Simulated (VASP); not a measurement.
MgSe, 2 atoms in the cell. The structure is cubic, space group Fm-3m (No. 225). Conventional cell: a = 5.164 Å, b = 5.164 Å, c = 5.164 Å, α = 90.00°, β = 90.00°, γ = 90.00°. Mg (site symmetry m-3m) has 6 Se at 2.58 Å within 3.4 Å. Within 3.4 Å of Se (site symmetry m-3m) lie 6 Mg at 2.58 Å.  This cell differs from its parent crystal: strain -5.6%.

| Property | Result |
| --- | --- |
| Program | VASP 6.6.1 |
| Task | single point |
| Functional | PBE |
| Potentials or basis | VASP PAW PBE potentials, release 64 (Mg, Se) |
| Cutoff | 600 eV |
| k mesh | 8 × 8 × 8 |
| Occupations | fermi-dirac, width 0.02 eV |
| Spin | no spin polarisation |
| Dipole correction | no |
| Further INCAR settings | ALGO = Normal; EDIFF = 1e-06; NBANDS = 11 |

Potentials or basis: VASP PAW PBE potentials, release 64 (Mg, Se).

The run is started by

```sh
$ cat potpaw_PBE.64/Mg/POTCAR potpaw_PBE.64/Se/POTCAR > POTCAR
$ mpirun -np 1 vasp_std > vasp.out
```

Hardware: 1 thread of Intel Xeon 8259CL, with other jobs on the host.

Q: Estimate the wall time of this run.

A: Wall time 27 s on 1 thread of Intel Xeon 8259CL (shared host), peak memory 0.17 GiB. Counts: scf iterations 12, k points 29.
